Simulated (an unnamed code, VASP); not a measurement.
# Two plane-wave programs on CaBi2B4I

Contents of INCAR:

```
SYSTEM = CaBi2B4I
  ALGO = Normal
  EDIFF = 1E-6
  ENCUT = 500
  GGA = PS
  GGA_COMPAT = .False.
  ISIF = 2
  ISMEAR = -1
  IVDW = 12
  LASPH = .True.
  LCHARG = .False.
  LREAL = .False.
  LWAVE = .False.
  NBANDS = 40
  NELM = 120
  PREC = Accurate
  SIGMA = 0.1
```

Contents of KPOINTS:

```
k-points
0
Gamma
  5 5 2
  0 0 0
```

The input POSCAR:

```
CaBi2B4I
1.0
    3.8094560000      0.0000000000      0.0000000000
    0.0000000000      3.8094560000      0.0000000000
    0.0000000000      0.0000000000      9.2831340000
Bi Ca I B
2 1 1 4
Direct
    0.5000000000      0.5000000000      0.7392000000
    0.5000000000      0.5000000000      0.2608000000
    0.0000000000      0.0000000000      0.0000000000
    0.0000000000      0.0000000000      0.5000000000
    0.5000000000      0.0000000000      0.8540000000
    0.0000000000      0.5000000000      0.8540000000
    0.5000000000      0.0000000000      0.1460000000
    0.0000000000      0.5000000000      0.1460000000
```

Input for the unnamed code:

```yaml
crystal:
  lattice:
    - [3.809456, 0.0, 0.0]
    - [0.0, 3.809456, 0.0]
    - [0.0, 0.0, 9.283134]
  atoms:
    - { symbol: Bi, position: [0.5, 0.5, 0.7392] }
    - { symbol: Bi, position: [0.5, 0.5, 0.2608] }
    - { symbol: Ca, position: [0.0, 0.0, 0.0] }
    - { symbol: I, position: [0.0, 0.0, 0.5] }
    - { symbol: B, position: [0.5, 0.0, 0.854] }
    - { symbol: B, position: [0.0, 0.5, 0.854] }
    - { symbol: B, position: [0.5, 0.0, 0.146] }
    - { symbol: B, position: [0.0, 0.5, 0.146] }
  symmetry: { tolerance: 0.0003 }
kpoints:
  mp_grid: { grid: [5, 5, 2], shift: [0, 0, 0] }
magnetization:
  spin_polarized: false
scf:
  occupations: { method: fermi_dirac }
hamiltonian:
  pseudopotentials: { kind: paw }
  xc: pbesol
  dispersion: d3bj
basis:
  ecutwfc: 420
output:
  forces: true
  stress: true
  eigenvalues: true
```

Alike in both runs: task single point; functional PBEsol; dispersion D3(BJ); k mesh 5 × 5 × 2; no spin polarisation.

```csv
,VASP,unnamed code
version,VASP 6.6.1,unnamed code
potentials or method,"VASP PAW PBE potentials, release 64 (Bi_d, Ca_sv, I, B)",PAW plane waves
plane-wave cutoff (eV),500,420
occupations,"fermi-dirac, width 0.1 eV",fermi-dirac
valence electrons in the cell,59,69
```

```csv
,VASP,unnamed code,unnamed code less VASP
gap on the k mesh at the Fermi level (eV),none,none,-
pressure (GPa),23.6,23.5,-0.08
"traceless stress, the component that is largest in VASP (GPa)",-5.69,-5.72,-0.033
rms of the force components (eV/Å),1.576,1.582,+0.0063
```

VASP's potentials were made for PBE, not for PBEsol. Atom by atom the forces differ by 0.011 eV/Å (rms over components). A gap of «none» marks a metal or a gap that the smearing closes. VASP's potentials hold 59 valence electrons a cell and the unnamed code's 69, so a difference there can come from the potentials and not from the codes.

Neither program's run includes spin-orbit coupling.

How long it took:

- unnamed code: 4.3 s of wall time on 1 thread of an Arm Neoverse V2, started by `dft run input.yaml --threads 1 --pin off --max-ram 2560MiB --backend cpu --events-out ev --progress --plain --runs-dir out`.

Each run was timed once on a shared host, so it is rough. A run may also have computed things that aren't shown. The unnamed code was a development build. These times show the scale of the cost.
